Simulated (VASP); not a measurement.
# CmBi in VASP: further runs, part 2 of 2

VASP 6.6.1. Earlier steps stand in the parts before.

## (4) Electric field gradients, PBE, collinear spin (33.57 Å³/atom)

INCAR

```
ALGO = Normal
EDIFF = 1E-8
ENCUT = 520
GGA = PE
ISIF = 2
ISMEAR = -1
ISPIN = 2
LASPH = T
LCHARG = F
LEFG = T
LMAXMIX = 6
LORBIT = 11
LREAL = F
LWAVE = F
MAGMOM = 7 0
NBANDS = 28
NELM = 150
PREC = Accurate
SIGMA = 0.05
```

KPOINTS

```
k-points
0
Gamma
  11 11 11
```

POSCAR

```
CmBi
1.0
    0.0000000000      3.2260549701      3.2260549701
    3.2260549701      0.0000000000      3.2260549701
    3.2260549701      3.2260549701      0.0000000000
Cm Bi
1 1
Direct
    0.5000000000      0.5000000000      0.5000000000
    0.0000000000      0.0000000000      0.0000000000
```

Potentials or basis: VASP PAW PBE potentials, release 64 (Cm, Bi_d).

The run is started by

```sh
$ cat potpaw_PBE.64/Cm/POTCAR potpaw_PBE.64/Bi_d/POTCAR > POTCAR
$ mpirun -np 1 vasp_std > vasp.out
```

OUTCAR:

```text
EDIFF = 1E-8
   ENCUT = 520
   GGA = PE
   ISIF = 2
   ISMEAR = -1
   ISPIN = 2
   LASPH = T
   LORBIT = 11
   LREAL = F
   NELM = 150
   PREC = Accurate

 ion  position               nearest neighbor table
   1  0.500  0.500  0.500-   2 3.23   2 3.23   2 3.23   2 3.23   2 3.23   2 3.23
   2  0.000  0.000  0.000-   1 3.23   1 3.23   1 3.23   1 3.23   1 3.23   1 3.23

  LATTYP: Found a face centered cubic cell.
 ALAT       =     6.4521099402

  Lattice vectors:

 A1 = (   0.0000000000,   3.2260549701,   3.2260549701)
 A2 = (   3.2260549701,   0.0000000000,   3.2260549701)
 A3 = (   3.2260549701,   3.2260549701,   0.0000000000)

Analysis of symmetry for initial positions (statically):
=====================================================================
 Subroutine PRICEL returns:
 Original cell was already a primitive cell.

 Routine SETGRP: Setting up the symmetry group for a
 face centered cubic supercell.

 Subroutine GETGRP returns: Found 48 space group operations
 (whereof 48 operations were pure point group operations)
 out of a pool of 48 trial point group operations.

The static configuration has the point symmetry O_h .

Analysis of symmetry for dynamics (positions and initial velocities):
=====================================================================
 Subroutine PRICEL returns:
 Original cell was already a primitive cell.

 Routine SETGRP: Setting up the symmetry group for a
 face centered cubic supercell.

 Subroutine GETGRP returns: Found 48 space group operations
 (whereof 48 operations were pure point group operations)
 out of a pool of 48 trial point group operations.

The dynamic configuration has the point symmetry O_h .

Analysis of structural, dynamic, and magnetic symmetry:
=====================================================================
 Subroutine PRICEL returns:
 Original cell was already a primitive cell.

 Routine SETGRP: Setting up the symmetry group for a
 face centered cubic supercell.

 Subroutine GETGRP returns: Found 48 space group operations
 (whereof 48 operations were pure point group operations)
 out of a pool of 48 trial point group operations.

The overall configuration has the point symmetry O_h .

 Subroutine INISYM returns: Found 48 space group operations
 (whereof 48 operations are pure point group operations),
 and found     1 'primitive' translations

----------------------------------------------------------------------------------------

                                     Primitive cell

  volume of cell :      67.1499

  direct lattice vectors                    reciprocal lattice vectors
     0.000000000  3.226054970  3.226054970    -0.154988060  0.154988060  0.154988060
     3.226054970  0.000000000  3.226054970     0.154988060 -0.154988060  0.154988060
     3.226054970  3.226054970  0.000000000     0.154988060  0.154988060 -0.154988060

  length of vectors
     4.562330692  4.562330692  4.562330692     0.268447194  0.268447194  0.268447194

[... 105 lines left out ...]
   GGA     = PE    functional components
   LHFCALC =     F    Hartree Fock is set to
   AEXX    =    0.0000 exact exchange contribution
   IVDW    =     0    specifies the selected vdW correction
   LEPSILON=     F    determine dielectric tensor
   LRPA    =     F    only Hartree local field effects (RPA)
 spin polarized calculation
  energy-cutoff  :      520.00
  volume of cell :       67.15
 maximum number of plane-waves:      1838
 NGX is ok and might be reduce to    36
   NGX = 17   NGY = 17   NGZ = 17

 number of electron      33.0000002 magnetization       6.9976378

 Free energy of the ion-electron system (eV)
  ---------------------------------------------------
  ext. energy  EPLUGINS =         0.00000000
  ---------------------------------------------------
  free energy    TOTEN  =       -23.03872443 eV

  energy without entropy =      -23.03700981  energy(sigma->0) =      -23.03786712

 E-fermi :   7.6136     XC(G=0): -10.0651

 val. band max:        7.5624634914   @ k =  -0.4545   0.4545   0.0000
 cond. band min:       7.6627221683   @ k =   0.4545   0.3636   0.0000
 fundamental gap:      0.1002586769
 Fermi energy:         7.6136429207

 spin component 1

 k-point     1 :       0.0000    0.0000    0.0000
  band No.  band energies     occupation
      1     -44.7936      1.00000
      2     -14.5744      1.00000
      3     -14.5744      1.00000
      4     -14.5744      1.00000
      5     -14.3592      1.00000
      6     -14.3592      1.00000
[... 733 lines left out ...]
     27      15.3663      0.00000
     28      15.4081      0.00000

 [... further k-points ...]

 spin component 2

 k-point     1 :       0.0000    0.0000    0.0000
  band No.  band energies     occupation
      1     -41.0691      1.00000
      2     -14.3756      1.00000
      3     -14.3756      1.00000
      4     -14.3245      1.00000
      5     -14.3245      1.00000
      6     -14.3245      1.00000
[... 733 lines left out ...]
     27      16.1008      0.00000
     28      16.2779      0.00000

 [... further k-points ...]
[... 5 lines left out ...]
  --------------------------------------------------------------------------------------
  -------------------------------------------------------------------------------------
  Total       -0.0632799     -0.0632799     -0.0632799      0.0000000     -0.0000000      0.0000000
  in kB       -1.5098417     -1.5098417     -1.5098417      0.0000000     -0.0000000      0.0000000
  external PRESSURE =      -1.5098417 kB  Pullay stress =       0.0000000 kB

 VOLUME and BASIS-vectors are now :
 -----------------------------------------------------------------------------
  energy-cutoff  :      520.00
  volume of cell :       67.15
      direct lattice vectors                 reciprocal lattice vectors
     0.000000000  3.226054970  3.226054970    -0.154988060  0.154988060  0.154988060
     3.226054970  0.000000000  3.226054970     0.154988060 -0.154988060  0.154988060
     3.226054970  3.226054970  0.000000000     0.154988060  0.154988060 -0.154988060

 POSITION                                       TOTAL-FORCE (eV/Angst)
 -----------------------------------------------------------------------------------
      3.22605      3.22605      3.22605         0.000000      0.000000     -0.000000
      0.00000      0.00000      0.00000        -0.000000     -0.000000      0.000000
 -----------------------------------------------------------------------------------
    total drift:                                0.000000      0.000000      0.000000

  FREE ENERGIE OF THE ION-ELECTRON SYSTEM (eV)
  ---------------------------------------------------
  free  energy   TOTEN  =       -23.0387244343 eV

  energy  without entropy=      -23.0370098080  energy(sigma->0) =      -23.03786712

 Electric field gradients (V/A^2)
---------------------------------------------------------------------
 ion       V_xx      V_yy      V_zz      V_xy      V_xz      V_yz
---------------------------------------------------------------------
   1      -0.000    -0.000     0.000    -0.000    -0.000    -0.000
   2       0.000     0.000     0.000    -0.000    -0.000    -0.000
---------------------------------------------------------------------

 Electric field gradients after diagonalization (V/A^2)
 (convention: |V_zz| > |V_xx| > |V_yy|)
----------------------------------------------------------------------
 ion       V_xx      V_yy      V_zz     asymmetry (V_yy - V_xx)/ V_zz
----------------------------------------------------------------------
   1       0.000     0.000    -0.000       0.000
   2       0.000     0.000    -0.000       0.000
----------------------------------------------------------------------

           NMR quadrupolar parameters

 Cq : quadrupolar parameter    Cq=e*Q*V_zz/h
 eta: asymmetry parameters     (V_yy - V_xx)/ V_zz
 Q  : nuclear electric quadrupole moment in mb (millibarn)
----------------------------------------------------------------------
 ion       Cq(MHz)       eta       Q (mb)
----------------------------------------------------------------------
   1      -0.000       0.000       1.000
   2      -0.000       0.000       1.000
----------------------------------------------------------------------

 total charge

# of ion       s       p       d       f       tot
--------------------------------------------------
    1        2.158   6.240   0.653   7.023  16.075
    2        1.434   1.725   9.884   0.000  13.043
--------------------------------------------------
tot          3.592   7.966  10.537   7.023  29.118

 magnetization (x)

# of ion       s       p       d       f       tot
--------------------------------------------------
    1        0.025  -0.117   0.157   6.685   6.750
    2       -0.006  -0.088   0.010   0.000  -0.084
--------------------------------------------------
tot          0.019  -0.205   0.167   6.685   6.666
```

stdout:

```text
POSCAR found type information on POSCAR CmBi
 POSCAR found :  2 types and       2 ions
 scaLAPACK will be used
 LDA part: xc-table for (Slater+PW92), standard interpolation
 POSCAR, INCAR and KPOINTS ok, starting setup
 FFT: planning ... GRIDC
 FFT: planning ... GRID_SOFT
 FFT: planning ... GRID
 WAVECAR not read
 entering main loop
ion   1

ion   2
```

Wall time 5.2 min (1 thread of Intel Xeon 6975P-C (Granite Rapids), shared host); peak memory 0.38 GiB.

Results:

- Free energy: -23.0387 eV
- Pressure: -0.2 GPa
- Band gap on the k mesh: zero (filled and empty bands overlap)
- Net moment: 7.00 μB per cell
- Site moments: Cm +6.75; Bi -0.08 μB
- Largest electric field gradient by atom: under 0.05 V/Å² on every atom
- Valence electrons inside the program's atomic spheres: Cm 16.07; Bi 13.04

Levels at points of the mesh, in eV from the Fermi level:
Spin up:
```
           k point  band 17  band 18  band 19  band 20  band 21  band 22  band 23  band 24
(0.00, 0.00, 0.00)    -3.04     0.83     0.83     0.83     1.21     1.21     1.21     1.37
```
Spin down:
| k point | band 11 | band 12 | band 13 | band 14 | band 15 | band 16 |
| --- | --- | --- | --- | --- | --- | --- |
| (0.00, 0.00, 0.00) | -0.43 | -0.43 | -0.43 | 0.58 | 0.88 | 0.88 |

Caveat: the magnetic or orbital state may not be the lowest; spin-orbit coupling is left out, which moves the levels of the heavy elements.

## (5) Electric field gradients, PBE, collinear spin (xy shear strain of -4 %)

INCAR

```
  PREC = Accurate
  ENCUT = 400
  EDIFF = 1E-8
  ISMEAR = -1
  SIGMA = 0.05
  LREAL = F
  LASPH = T
  NELM = 200
  ALGO = Normal
  ISIF = 2
  LWAVE = F
  LCHARG = F
  ISPIN = 2
  MAGMOM = 7 0
  LORBIT = 11
  LMAXMIX = 6
  GGA = PE
  LEFG = T
  NBANDS = 28
  GGA_COMPAT = F
```

KPOINTS

```
regular mesh
0
Gamma
  11 11 11
```

POSCAR

```
CmBi
1.0
   -0.0632800000      3.1640000000      3.1640000000
    3.1640000000     -0.0632800000      3.1640000000
    3.1007200000      3.1007200000      0.0000000000
Cm Bi
1 1
Direct
    0.5000000000      0.5000000000      0.5000000000
    0.0000000000      0.0000000000      0.0000000000
```

Potentials or basis: VASP PAW PBE potentials, release 64 (Cm, Bi_d).

The run is started by

```sh
$ cat potpaw_PBE.64/Cm/POTCAR potpaw_PBE.64/Bi_d/POTCAR > POTCAR
$ mpirun -np 1 vasp_std > vasp.out
```

OUTCAR:

```text
PREC = Accurate
   ENCUT = 400
   EDIFF = 1E-8
   ISMEAR = -1
   LREAL = F
   LASPH = T
   NELM = 200
   ISIF = 2
   ISPIN = 2
   LORBIT = 11
   GGA = PE

 ion  position               nearest neighbor table
   1  0.500  0.500  0.500-   2 3.16   2 3.16   2 3.16   2 3.16   2 3.16   2 3.16
   2  0.000  0.000  0.000-   1 3.16   1 3.16   1 3.16   1 3.16   1 3.16   1 3.16

  LATTYP: Found a body centered orthorhombic cell.
 ALAT       =     4.3850802771
 B/A-ratio  =     1.0408163265
 C/A-ratio  =     1.4430750636
[... 1737 lines left out ...]

 Electric field gradients after diagonalization (V/A^2)
 (convention: |V_zz| > |V_xx| > |V_yy|)
----------------------------------------------------------------------
 ion       V_xx      V_yy      V_zz     asymmetry (V_yy - V_xx)/ V_zz
----------------------------------------------------------------------
   1      -2.918    -1.374     4.292       0.360
   2      -2.668    -0.370     3.039       0.756
----------------------------------------------------------------------

           NMR quadrupolar parameters

 Cq : quadrupolar parameter    Cq=e*Q*V_zz/h
 eta: asymmetry parameters     (V_yy - V_xx)/ V_zz
 Q  : nuclear electric quadrupole moment in mb (millibarn)
----------------------------------------------------------------------
 ion       Cq(MHz)       eta       Q (mb)
----------------------------------------------------------------------
   1       0.010       0.360       1.000
   2       0.007       0.756       1.000
----------------------------------------------------------------------

 total charge

# of ion       s       p       d       f       tot
--------------------------------------------------
    1        2.158   6.262   0.710   7.018  16.148
    2        1.434   1.763   9.888   0.000  13.084
--------------------------------------------------
tot          3.592   8.025  10.598   7.018  29.232

 magnetization (x)

# of ion       s       p       d       f       tot
--------------------------------------------------
    1        0.023  -0.112   0.164   6.669   6.745
    2       -0.008  -0.092   0.012   0.000  -0.088
--------------------------------------------------
tot          0.015  -0.204   0.176   6.669   6.657
```

It took 31 min on 1 thread of Intel Xeon 8259CL, shared host; peak memory 0.53 GiB.

Results:

* Free energy: -22.9983 eV
* Pressure: 3.1 GPa
* Band gap on the k mesh: zero (filled and empty bands overlap)
* Net moment: 6.99 μB per cell
* Site moments: Cm +6.75; Bi -0.09 μB
* Largest electric field gradient by atom: Cm +4.3; Bi +3.0 V/Å²
* Valence electrons inside the program's atomic spheres: Cm 16.15; Bi 13.08

Stress tensor (GPa, compression positive):
```
3.05 0.61 0.00
0.61 3.05 0.00
0.00 0.00 3.08
```

Electric field gradients, principal values (V/Å²):
| atom | least | middle | greatest (by size) |
| --- | --- | --- | --- |
| 1 Cm | -1.374 | -2.918 | 4.292 |
| 2 Bi | -0.370 | -2.668 | 3.039 |

Caveat: the cell differs from its parent crystal (xy shear strain of -4 %); the magnetic or orbital state may not be the lowest; the cell stands under pressure; without QUAD_EFG the Cq values of the log hold for a quadrupole moment of 1 mb, not for the nuclei; spin-orbit coupling is left out, which moves the levels of the heavy elements.

## (6) The runs side by side

```tsv
task	cell	k mesh	cutoff (eV)	k mesh for the DOS	occupations for the DOS	gap on the mesh (eV)	pressure (GPa)	moment (μB)
electric field gradients	a = 4.562 Å, angles 60.0°, 2 atoms	9 × 9 × 9	520	-	-	none	-0.2	6.99
single point	a = 4.475 Å, angles 60.0°, 2 atoms	11 × 11 × 11	520	17 × 17 × 17	tetrahedron	-	-	6.99
electric field gradients	a = 4.562 Å, angles 60.0°, 2 atoms	11 × 11 × 11	520	-	-	none	-0.2	7.00
electric field gradients	a = 4.475, b = 4.475, c = 4.385 Å, angles 60.7, 60.7, 61.3°, 2 atoms	11 × 11 × 11	400	-	-	none	3.1	6.99
```

Alike in all rows: level PBE; potentials or basis VASP PAW PBE potentials, release 64 (Cm, Bi_d); spin collinear; smearing fermi-dirac 0.05 eV.

Caveats: the magnetic or orbital state may not be the lowest; spin-orbit coupling is left out, which moves the levels of the heavy elements; the cell stands under pressure (at least some runs).

Total energies depend on the potentials used, so only differences within one code and one set of settings carry meaning.

The gap in the log of VASP goes by the Fermi energy; the results here count the filled bands.